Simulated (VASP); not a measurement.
# GaSb in VASP: further runs, part 2 of 2

VASP 6.6.1. The steps go on from the part before.

**3. Single point, PBE+D3(BJ) (layers slid over each other)**

The input, INCAR:

```
SYSTEM = GaSb
  ALGO = Normal
  DIPOL = 0.5 0.5 0.381
  EDIFF = 1E-6
  ENCUT = 400
  GGA = PE
  GGA_COMPAT = .False.
  IDIPOL = 3
  ISIF = 2
  ISMEAR = 0
  IVDW = 12
  LASPH = .True.
  LCHARG = .False.
  LDIPOL = .True.
  LREAL = .False.
  LWAVE = .False.
  NBANDS = 26
  NELM = 120
  NELMDL = -8
  PREC = Accurate
  SIGMA = 0.05
```

The input, KPOINTS:

```
k-points
0
Gamma
  6 6 1
  0 0 0
```

The input, POSCAR:

```
GaSb
1.0
    4.3491655498      0.0000000000      0.0000000000
   -2.1745827749      3.7664878514      0.0000000000
    0.0000000000      0.0000000000     18.9102909690
Ga Sb
2 2
Direct
    0.3333333333      0.6666666667      0.2752546480
    0.8888888889      0.7777777778      0.5240686664
    0.6666666667      0.3333333333      0.2379656668
    0.5555555556      1.1111111111      0.4867796852
```

Potentials or basis: VASP PAW PBE potentials, release 64 (Ga_d, Sb).

The run is started by

```
cat potpaw_PBE.64/Ga_d/POTCAR potpaw_PBE.64/Sb/POTCAR > POTCAR
mpirun -np 1 vasp_std > vasp.out
```

OUTCAR:

```text
SYSTEM = GaSb
   EDIFF = 1E-6
   ENCUT = 400
   GGA = PE
   ISIF = 2
   ISMEAR = 0
   IVDW = 12
   LASPH = .True.
   LREAL = .False.
   NELM = 120
   NELMDL = -8
   PREC = Accurate
 IVDW          = 12

 ion  position               nearest neighbor table
   1  0.333  0.667  0.275-   3 2.61   3 2.61   3 2.61
   2  0.889  0.778  0.524-   4 2.61   4 2.61   4 2.61
   3  0.667  0.333  0.238-   1 2.61   1 2.61   1 2.61
   4  0.556  0.111  0.487-   2 2.61   2 2.61   2 2.61

  LATTYP: Found a hexagonal cell.
 ALAT       =     4.3491655498
 C/A-ratio  =     4.3480273980

  Lattice vectors:

 A1 = (   4.3491655498,   0.0000000000,   0.0000000000)
 A2 = (  -2.1745827749,   3.7664878514,   0.0000000000)
 A3 = (   0.0000000000,   0.0000000000,  18.9102909690)

Analysis of symmetry for initial positions (statically):
=====================================================================
 Subroutine PRICEL returns:
 Original cell was already a primitive cell.

 Routine SETGRP: Setting up the symmetry group for a
 hexagonal supercell.

 Subroutine GETGRP returns: Found  2 space group operations
 (whereof  2 operations were pure point group operations)
 out of a pool of 24 trial point group operations.

The static configuration has the point symmetry C_1h.

Analysis of symmetry for dynamics (positions and initial velocities):
=====================================================================
 Subroutine PRICEL returns:
 Original cell was already a primitive cell.

 Routine SETGRP: Setting up the symmetry group for a
 hexagonal supercell.

 Subroutine GETGRP returns: Found  2 space group operations
 (whereof  2 operations were pure point group operations)
 out of a pool of 24 trial point group operations.

The dynamic configuration has the point symmetry C_1h.

 Subroutine INISYM returns: Found  2 space group operations
 (whereof  2 operations are pure point group operations),
 and found     1 'primitive' translations

----------------------------------------------------------------------------------------

                                     Primitive cell

  volume of cell :     309.7710

  direct lattice vectors                    reciprocal lattice vectors
     4.349165550  0.000000000  0.000000000     0.229929164  0.132749665  0.000000000
    -2.174582775  3.766487851  0.000000000     0.000000000  0.265499330  0.000000000
     0.000000000  0.000000000 18.910290969     0.000000000  0.000000000  0.052881259

  length of vectors
     4.349165550  4.349165550 18.910290969     0.265499330  0.265499330  0.052881259

  position of ions in fractional coordinates (direct lattice)
     0.333333333  0.666666667  0.275254648
     0.888888889  0.777777778  0.524068666
     0.666666667  0.333333333  0.237965667
     0.555555556  0.111111111  0.486779685

  ion indices of the primitive-cell ions
   primitive index   ion index
                 1           1
                 2           2
                 3           3
                 4           4

----------------------------------------------------------------------------------------

 KPOINTS: k-points

Automatic generation of k-mesh.
[... 29 lines left out ...]
  0.000000  0.500000  0.000000      1.000000
  0.166667  0.166667  0.000000      4.000000
 -0.333333  0.166667  0.000000      2.000000
  0.333333  0.166667  0.000000      4.000000
 -0.166667  0.500000  0.000000      4.000000
  0.500000  0.333333  0.000000      4.000000
  0.333333  0.333333  0.000000      2.000000
   k-points           NKPTS =     13   k-points in BZ     NKDIM =     13   number of bands    NBANDS=     26
   number of dos      NEDOS =    301   number of ions     NIONS =      4
   total plane-waves  NPLWV =  98784
   dimension x,y,z NGX =    28 NGY =   28 NGZ =  126
   dimension x,y,z NGXF=    56 NGYF=   56 NGZF=  252
   ions per type =               2   2
   NGX,Y,Z   is equivalent  to a cutoff of  10.70, 10.70, 11.08 a.u.
   NGXF,Y,Z  is equivalent  to a cutoff of  21.41, 21.41, 22.15 a.u.
 SYSTEM =  GaSb
   PREC   = accura    normal or accurate (medium, high low for compatibility)
   ISTART =      0    job   : 0-new  1-cont  2-samecut
   ICHARG =      2    charge: 1-file 2-atom 10-const
   ISPIN  =      1    spin polarized calculation?
   LNONCOLLINEAR =      F non collinear calculations
   LSORBIT =      F    spin-orbit coupling
   LASPH  =      T    aspherical Exc in radial PAW
   ENCUT  =  400.0 eV  29.40 Ry    5.42 a.u.   7.09  7.09 30.84*2*pi/ulx,y,z
   NELM   =    120;   NELMIN=  2; NELMDL= -8     # of ELM steps
   EDIFF  = 0.1E-05   stopping-criterion for ELM
   LREAL  =      F    real-space projection
   EDIFFG = 0.1E-04   stopping-criterion for IOM
   NSW    =      0    number of steps for IOM
   IBRION =     -1    ionic relax: 0-MD 1-quasi-New 2-CG
   NFREE  =      0    steps in history (QN), initial steepest desc. (CG)
   ISIF   =      2    stress and relaxation
   ISYM   =      2    0-nonsym 1-usesym 2-fastsym
   POTIM  = 0.5000    time-step for ionic-motion
   TEBEG  =    0.0;   TEEND  =   0.0 temperature during run
   PSTRESS=    0.0 pullay stress
   NELECT =      36.0000    total number of electrons
   NUPDOWN=      -1.0000    fix difference up-down
   EMIN   =  10.00;   EMAX   =-10.00  energy-range for DOS
   EFERMI =   0.00;   METHOD = LEGACY
   ISMEAR =     0;   SIGMA  =   0.05  broadening in eV -4-tet -1-fermi 0-gaus
   EFERMI_NEDOS =   21; number of points for ismear=-14 and -15
   IALGO  =     38    algorithm
   IMIX   =      4    mixing-type and parameters
     AMIX     =   0.40;   BMIX     =  1.00
     AMIX_MAG =   1.60;   BMIX_MAG =  1.00
  volume/ion in A,a.u.               =      77.44       522.61
  Fermi-wavevector in a.u.,A,eV,Ry     =   0.798906  1.509713  8.683919  0.638250
  Thomas-Fermi vector in A             =   1.905907
   LORBIT       =      0    0 simple, 1 ext, 2 COOP (PROOUT), +10 PAW based schemes
   GGA     = PE    functional components
   LHFCALC =     F    Hartree Fock is set to
   AEXX    =    0.0000 exact exchange contribution
   IVDW    =    12    specifies the selected vdW correction
   LEPSILON=     F    determine dielectric tensor
   LRPA    =     F    only Hartree local field effects (RPA)
 non-spin polarized calculation
 Gauss-broadening in eV      SIGMA  =   0.05
  energy-cutoff  :      400.00
  volume of cell :      309.77
 maximum number of plane-waves:      5661
   NGX = 15   NGY = 15   NGZ = 61

 number of electron      35.9999983 magnetization

 dipolmoment           0.000000      0.000000     -0.082598 electrons x Angstroem

 Free energy of the ion-electron system (eV)
  ---------------------------------------------------
  ext. energy  EPLUGINS =         0.00000000
  ---------------------------------------------------
  free energy    TOTEN  =       -13.17826552 eV

  energy without entropy =      -13.17826552  energy(sigma->0) =      -13.17826552

 E-fermi :  -1.0177     XC(G=0):  -4.2630

 val. band max:       -1.2270583726   @ k =   0.3333   0.3333   0.0000
 cond. band min:      -0.8126065598   @ k =   0.0000   0.0000   0.0000
 fundamental gap:      0.4144518129
 Fermi energy:        -1.0176837497

 k-point     1 :       0.0000    0.0000    0.0000
  band No.  band energies     occupation
      1     -16.3017      2.00000
      2     -16.2480      2.00000
      3     -16.2474      2.00000
      4     -16.1859      2.00000
      5     -16.1852      2.00000
      6     -15.8881      2.00000
[... 366 lines left out ...]
     25       4.6479      0.00000
     26       4.9511      0.00000

------------------------ aborting loop because EDIFF is reached ----------------------------------------

 vacuum level on the upper side and lower side of the slab       (xc-potential included)        -0.450         0.429

 Edisp (eV)   -0.74195

 E8    (eV) :    -0.3562

  FORCE on cell =-STRESS in cart. coord.  units (eV):
  Direction    XX          YY          ZZ          XY          YZ          ZX
  --------------------------------------------------------------------------------------
  -------------------------------------------------------------------------------------
  Total      -0.21368    -0.11550    -0.56270     0.00000    -0.13244     0.00000
  in kB      -1.10521    -0.59739    -2.91034     0.00000    -0.68499     0.00000
  external pressure =       -1.54 kB  Pullay stress =        0.00 kB

 VOLUME and BASIS-vectors are now :
 -----------------------------------------------------------------------------
  energy-cutoff  :      400.00
  volume of cell :      309.77
      direct lattice vectors                 reciprocal lattice vectors
     4.349165550  0.000000000  0.000000000     0.229929164  0.132749665  0.000000000
    -2.174582775  3.766487851  0.000000000     0.000000000  0.265499330  0.000000000
     0.000000000  0.000000000 18.910290969     0.000000000  0.000000000  0.052881259

 POSITION                                       TOTAL-FORCE (eV/Angst)
 -----------------------------------------------------------------------------------
     -0.00000      2.51099      5.20515        -0.000000      0.002845      0.123015
      2.17458      2.92949      9.91029         0.000000      0.018043      0.032337
      2.17458      1.25550      4.50000         0.000000      0.027770     -0.007459
      2.17458      0.41850      9.20515        -0.000000     -0.048658     -0.147893
 -----------------------------------------------------------------------------------
    total drift:                               -0.000001      0.001007      0.000717

  FREE ENERGIE OF THE ION-ELECTRON SYSTEM (eV)
  ---------------------------------------------------
  free  energy   TOTEN  =       -13.9202124454 eV

  energy  without entropy=      -13.9202124453  energy(sigma->0) =      -13.92021245

 vacuum level on the upper side and lower side of the slab         2.917         3.819
```

It took 2.3 min on 1 thread of Intel Xeon (Emerald Rapids), shared host; peak memory 0.32 GiB.

Results:

```
Free energy                : -13.9202 eV
Largest force              : 0.156 eV/Å
Band gap on the k mesh     : 0.41 eV (least direct gap 0.49 eV)
Dispersion energy per atom : -0.185 eV
```

Forces on the atoms (eV/Å):
```
Ga   0.000  0.003  0.123
Ga   0.000  0.018  0.032
Sb   0.000  0.028 -0.007
Sb   0.000 -0.049 -0.148
```

Caveat: the cell differs from its parent crystal (layers slid over each other); semilocal functionals underestimate gaps, and a narrow one can read as zero; spin-orbit coupling is left out, which moves the levels of the heavy elements.

**4. Single point, PBE+D3(BJ) (layers slid over each other)**

The input, INCAR:

```
PREC     = Accurate       # precision mode
ENCUT    = 400            # plane-wave cutoff, eV
EDIFF    = 1E-6           # SCF threshold, eV
ISMEAR   = 0              # smearing method
SIGMA    = 0.05           # smearing width, eV
LREAL    = False          # projectors in reciprocal space
LASPH    = True           # aspherical terms in the spheres
NELM     = 120            # most SCF steps
ALGO     = Normal         # electronic algorithm
ISIF     = 2              # what is computed and relaxed
LWAVE    = False          # write WAVECAR
LCHARG   = False          # write CHGCAR
LDIPOL   = True         
IDIPOL   = 3            
DIPOL    = 0.5 0.5 0.381
GGA      = PE             # functional
IVDW     = 12             # dispersion correction
NBANDS   = 26             # bands
GGA_COMPAT= False        
NELMDL   = -8
```

The input, KPOINTS:

```
regular mesh
0
Gamma
  6 6 1
```

The input, POSCAR:

```
GaSb
1.0
    4.3491655498      0.0000000000      0.0000000000
   -2.1745827749      3.7664878514      0.0000000000
    0.0000000000      0.0000000000     18.9102909690
Ga Sb
2 2
Direct
    0.3333333333      0.6666666667      0.2752546480
    1.1111111111      1.2222222222      0.5240686664
    0.6666666667      0.3333333333      0.2379656668
    0.7777777778      1.5555555556      0.4867796852
```

Potentials or basis: VASP PAW PBE potentials, release 64 (Ga_d, Sb).

The run is started by

```
cat potpaw_PBE.64/Ga_d/POTCAR potpaw_PBE.64/Sb/POTCAR > POTCAR
mpirun -np 1 vasp_std > vasp.out
```

OUTCAR:

```text
PREC = Accurate
   ENCUT = 400
   EDIFF = 1E-6
   ISMEAR = 0
   LREAL = False
   LASPH = True
   NELM = 120
   ISIF = 2
   GGA = PE
   IVDW = 12
   NELMDL = -8
 IVDW          = 12

 ion  position               nearest neighbor table
   1  0.333  0.667  0.275-   3 2.61   3 2.61   3 2.61
   2  0.111  0.222  0.524-   4 2.61   4 2.61   4 2.61
   3  0.667  0.333  0.238-   1 2.61   1 2.61   1 2.61
   4  0.778  0.556  0.487-   2 2.61   2 2.61   2 2.61

  LATTYP: Found a hexagonal cell.
 ALAT       =     4.3491655498
 C/A-ratio  =     4.3480273980

  Lattice vectors:

 A1 = (   4.3491655498,   0.0000000000,   0.0000000000)
 A2 = (  -2.1745827749,   3.7664878514,   0.0000000000)
 A3 = (   0.0000000000,   0.0000000000,  18.9102909690)

Analysis of symmetry for initial positions (statically):
=====================================================================
 Subroutine PRICEL returns:
 Original cell was already a primitive cell.

 Routine SETGRP: Setting up the symmetry group for a
 hexagonal supercell.

 Subroutine GETGRP returns: Found  2 space group operations
 (whereof  2 operations were pure point group operations)
 out of a pool of 24 trial point group operations.

The static configuration has the point symmetry C_1h.

Analysis of symmetry for dynamics (positions and initial velocities):
=====================================================================
 Subroutine PRICEL returns:
 Original cell was already a primitive cell.

 Routine SETGRP: Setting up the symmetry group for a
 hexagonal supercell.

 Subroutine GETGRP returns: Found  2 space group operations
 (whereof  2 operations were pure point group operations)
 out of a pool of 24 trial point group operations.

The dynamic configuration has the point symmetry C_1h.

 Subroutine INISYM returns: Found  2 space group operations
 (whereof  2 operations are pure point group operations),
 and found     1 'primitive' translations

----------------------------------------------------------------------------------------

                                     Primitive cell

[... 109 lines left out ...]
   AEXX    =    0.0000 exact exchange contribution
   IVDW    =    12    specifies the selected vdW correction
   LEPSILON=     F    determine dielectric tensor
   LRPA    =     F    only Hartree local field effects (RPA)
 non-spin polarized calculation
 Gauss-broadening in eV      SIGMA  =   0.05
  energy-cutoff  :      400.00
  volume of cell :      309.77
 maximum number of plane-waves:      5661
   NGX = 15   NGY = 15   NGZ = 61

 number of electron      35.9999984 magnetization

 dipolmoment           0.000000      0.000000     -0.078420 electrons x Angstroem

 Free energy of the ion-electron system (eV)
  ---------------------------------------------------
  ext. energy  EPLUGINS =         0.00000000
  ---------------------------------------------------
  free energy    TOTEN  =       -13.17527542 eV

  energy without entropy =      -13.17527542  energy(sigma->0) =      -13.17527542

 E-fermi :  -1.0118     XC(G=0):  -4.2643

 val. band max:       -1.2234955357   @ k =   0.3333   0.3333   0.0000
 cond. band min:      -0.7943622831   @ k =   0.0000   0.0000   0.0000
 fundamental gap:      0.4291332526
 Fermi energy:        -1.0118227851

 k-point     1 :       0.0000    0.0000    0.0000
  band No.  band energies     occupation
      1     -16.2789      2.00000
      2     -16.2250      2.00000
      3     -16.2246      2.00000
      4     -16.1629      2.00000
      5     -16.1624      2.00000
      6     -15.9110      2.00000
[... 366 lines left out ...]
     25       4.6622      0.00000
     26       4.9834      0.00000

------------------------ aborting loop because EDIFF is reached ----------------------------------------

 vacuum level on the upper side and lower side of the slab       (xc-potential included)        -0.428         0.408

 Edisp (eV)   -0.74229

 E8    (eV) :    -0.3565

  FORCE on cell =-STRESS in cart. coord.  units (eV):
  Direction    XX          YY          ZZ          XY          YZ          ZX
  --------------------------------------------------------------------------------------
  -------------------------------------------------------------------------------------
  Total      -0.16862    -0.17677    -0.54083     0.00000     0.10723     0.00000
  in kB      -0.87210    -0.91426    -2.79722     0.00000     0.55458     0.00000
  external pressure =       -1.53 kB  Pullay stress =        0.00 kB

 VOLUME and BASIS-vectors are now :
 -----------------------------------------------------------------------------
  energy-cutoff  :      400.00
  volume of cell :      309.77
      direct lattice vectors                 reciprocal lattice vectors
     4.349165550  0.000000000  0.000000000     0.229929164  0.132749665  0.000000000
    -2.174582775  3.766487851  0.000000000     0.000000000  0.265499330  0.000000000
     0.000000000  0.000000000 18.910290969     0.000000000  0.000000000  0.052881259

 POSITION                                       TOTAL-FORCE (eV/Angst)
 -----------------------------------------------------------------------------------
     -0.00000      2.51099      5.20515         0.000000      0.011160      0.113017
      0.00000      0.83700      9.91029         0.000000     -0.018788      0.033254
      2.17458      1.25550      4.50000        -0.000000     -0.034205     -0.003560
      2.17458      2.09249      9.20515        -0.000000      0.041833     -0.142711
 -----------------------------------------------------------------------------------
    total drift:                               -0.000003     -0.001398      0.000746

  FREE ENERGIE OF THE ION-ELECTRON SYSTEM (eV)
  ---------------------------------------------------
  free  energy   TOTEN  =       -13.9175624782 eV

  energy  without entropy=      -13.9175624781  energy(sigma->0) =      -13.91756248

 vacuum level on the upper side and lower side of the slab         2.942         3.801
```

OSZICAR:

```text
N       E                     dE             d eps       ncg     rms          rms(c)
DAV:   1     0.185716315801E+03    0.18572E+03   -0.13543E+04   740   0.104E+03
DAV:   2     0.337492161616E+01   -0.18234E+03   -0.17657E+03   824   0.242E+02
DAV:   3    -0.128625412071E+02   -0.16237E+02   -0.16148E+02   844   0.820E+01
[... 16 lines left out ...]
DAV:  20    -0.131752471251E+02   -0.35538E-04   -0.11757E-06   598   0.389E-03    0.107E-03
DAV:  21    -0.131752709047E+02   -0.23780E-04   -0.11466E-06   608   0.290E-03    0.577E-04
DAV:  22    -0.131752734790E+02   -0.25743E-05   -0.94454E-08   542   0.128E-03    0.289E-04
DAV:  23    -0.131752752738E+02   -0.17948E-05   -0.19367E-07   528   0.111E-03    0.153E-04
DAV:  24    -0.131752754215E+02   -0.14769E-06   -0.20184E-08   600   0.586E-04
   1 F= -.13917562E+02 E0= -.13917562E+02  d E =-.305778E-10
```

stdout:

```text
POSCAR found type information on POSCAR GaSb
 POSCAR found :  2 types and       4 ions
 scaLAPACK will be used
 LDA part: xc-table for (Slater+PW92), standard interpolation
 POSCAR, INCAR and KPOINTS ok, starting setup
 FFT: planning ... GRIDC
 FFT: planning ... GRID_SOFT
 FFT: planning ... GRID
 WAVECAR not read
 entering main loop
```

It took 2 min on 1 thread of Intel Xeon 8481C, shared host; peak memory 0.32 GiB.

What came out:

| Item | Value |
| --- | --- |
| Free energy | -13.9176 eV |
| Largest force | 0.149 eV/Å |
| Band gap on the k mesh | 0.43 eV (least direct gap 0.53 eV) |
| Dispersion energy per atom | -0.186 eV |

Forces in eV/Å, atoms in the order of the input:
```
Ga   0.000  0.011  0.113
Ga   0.000 -0.019  0.033
Sb   0.000 -0.034 -0.004
Sb   0.000  0.042 -0.143
```

Levels at points of the mesh, in eV from the valence-band top:
| k point | band 15 | band 16 | band 17 | band 18 | band 19 | band 20 | band 21 | band 22 |
| --- | --- | --- | --- | --- | --- | --- | --- | --- |
| (0.00, 0.00, 0.00) | -0.50 | -0.49 | -0.11 | -0.10 | 0.43 | 0.82 | 2.36 | 3.60 |
| (0.50, 0.00, 0.00) | -1.83 | -1.45 | -1.18 | -0.66 | 0.77 | 1.22 | 1.79 | 2.24 |
| (0.00, 0.50, 0.00) | -1.84 | -1.44 | -1.27 | -0.52 | 0.61 | 1.28 | 1.82 | 2.31 |

Caveat: the cell differs from its parent crystal (layers slid over each other); semilocal functionals underestimate gaps, and a narrow one can read as zero; spin-orbit coupling is left out, which moves the levels of the heavy elements.

**5. Summary**

```csv
cell,gap on the mesh (eV),largest force (eV/Å)
"as given, atomic positions A",0.41,0.17
"as given, atomic positions B",0.41,0.16
"as given, atomic positions C",0.43,0.15
```

Alike in all rows: task single point; level PBE+D3(BJ); potentials or basis VASP PAW PBE potentials, release 64 (Ga_d, Sb); no spin polarisation; k mesh 6 × 6 × 1; cutoff (eV) 400; smearing gaussian 0.05 eV.

Caveats: semilocal functionals underestimate gaps, and a narrow one can read as zero; spin-orbit coupling is left out, which moves the levels of the heavy elements.

Total energies depend on the potentials used, so only differences within one code and one set of settings carry meaning.
